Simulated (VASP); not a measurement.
Runs of VASP 6.6.1 on ScGa3. The structure is that of space group Pm-3m (No. 221), or close to it. The cells are those of the table. 

```csv
cell,gap on the mesh (eV),pressure (GPa)
"a = 4.136, b = 4.136, c = 4.095 Å, 4 atoms",none,-6.5
"a = 4.054, b = 4.054, c = 4.095 Å, 4 atoms",none,-3.8
"a = 4.177, b = 4.177, c = 4.095 Å, 4 atoms",none,(b)
"a = 4.013, b = 4.013, c = 4.095 Å, 4 atoms",none,(a)
"a = 4.095 Å, angles 91.1°, 4 atoms",none,-5.2
```

Alike in all rows: task single point; level LDA; potentials or basis VASP PAW LDA potentials, release 64 (Sc_sv, Ga_d); no spin polarisation; k mesh 9 × 9 × 9; cutoff (eV) 520; smearing fermi-dirac 0.05 eV.

Task: Fill in the values left out.

Result: (a) -2.3; (b) -7.7.

Caveats: the cell stands under tension (at least some runs).

A k mesh can miss the band edges, and the runs leave out spin-orbit coupling on Ga.

A gap of «none» marks levels without a gap at the run's occupations.

Run times: 5 timed runs behind this (LDA single point; inputs of 4 atoms) took 2.5 to 3 min of wall time each (median 2.9 min), on one MPI rank of Intel Xeon Platinum 8375C (Ice Lake). Launch command: `mpirun -np 1 vasp_std > vasp.out`. The hosts were shared with other jobs.
